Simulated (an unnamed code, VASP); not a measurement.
# Two plane-wave programs on SiGe3

The input INCAR:

```
SYSTEM = SiGe3
  PREC = Accurate
  ENCUT = 500
  EDIFF = 1E-6
  ISMEAR = 0
  SIGMA = 0.1
  LREAL = .False.
  LASPH = .True.
  NELM = 120
  ALGO = Normal
  ISIF = 2
  LWAVE = .False.
  LCHARG = .False.
  GGA = PS
  NBANDS = 56
  GGA_COMPAT = .False.
```

The input KPOINTS:

```
regular mesh
0
Gamma
  4 2 2
  0 0 0
```

POSCAR

```
SiGe3
1.0
   -3.9486555254      0.0000000000      0.0000000000
    0.0000000000      0.0006783467     -6.5187990450
    0.0000000000     -6.8350606210      0.0007119018
Ge Si
6 2
Direct
    0.0000000000     -0.0066109836      0.6653676729
    0.5000000000      0.0017155259      0.1679349276
    0.5000000000      0.5022494028      0.8287953106
    0.5000000000      0.6237505972      0.1712046894
    0.5000000000      0.1242844741      0.8320650724
    0.0000000000      0.1326109836      0.3346323271
    0.0000000000      0.5027014761      0.3375618788
    0.0000000000      0.6232985239      0.6624381212
```

Input for the unnamed code:

```yaml
crystal:
  lattice:
    - [-3.9486555254, 0.0, 0.0]
    - [0.0, 0.0006783467, -6.518799045]
    - [0.0, -6.835060621, 0.0007119018]
  atoms:
    - { symbol: Ge, position: [0.0, -0.0066109836, 0.6653676729] }
    - { symbol: Ge, position: [0.5, 0.0017155259, 0.1679349276] }
    - { symbol: Ge, position: [0.5, 0.5022494028, 0.8287953106] }
    - { symbol: Si, position: [0.0, 0.5027014761, 0.3375618788] }
    - { symbol: Si, position: [0.0, 0.6232985239, 0.6624381212] }
    - { symbol: Ge, position: [0.5, 0.6237505972, 0.1712046894] }
    - { symbol: Ge, position: [0.5, 0.1242844741, 0.8320650724] }
    - { symbol: Ge, position: [0.0, 0.1326109836, 0.3346323271] }
basis:
  ecutwfc: 420
kpoints:
  mp_grid: { grid: [4, 2, 2] }
hamiltonian:
  xc: pbesol
  pseudopotentials: { kind: paw, paw: { folder: soft_1 } }
scf:
  occupations: { method: gaussian, width: 0.1 }
output:
  forces: true
  stress: true
  eigenvalues: true
```

Alike in both runs: task single point; functional PBEsol; k mesh 4 × 2 × 2; occupations gaussian, width 0.1 eV; no spin polarisation.

```csv
,VASP,unnamed code
version,VASP 6.6.1,unnamed code
potentials or method,"VASP PAW PBE potentials, release 64 (Ge_d, Si)","scalar-relativistic, plane waves, PAW"
plane-wave cutoff (eV),500,420
valence electrons in the cell,92,92
```

The unnamed code gave:

* pressure (GPa): 0.0
* rms of the force components (eV/Å): 0.036

Which values does VASP return?

Pressure (GPa): 0.0; rms of the force components (eV/Å): 0.035.

VASP's potentials were made for PBE, not for PBEsol, and the unnamed code warns of the same on its side.

The k mesh is coarse, so the values compare programs but aren't converged.

Run times:

- unnamed code: 3.4 s of wall time on 4 threads of an Arm Neoverse V2, started by `dft run input.yaml --threads 4 --pin off --max-ram 10240MiB --backend cpu --events-out ev --progress --plain --runs-dir out`.

Each time is that of a single run on a host shared with other jobs, which can slow it. A run may also have computed things that aren't shown. The unnamed code was a development build.
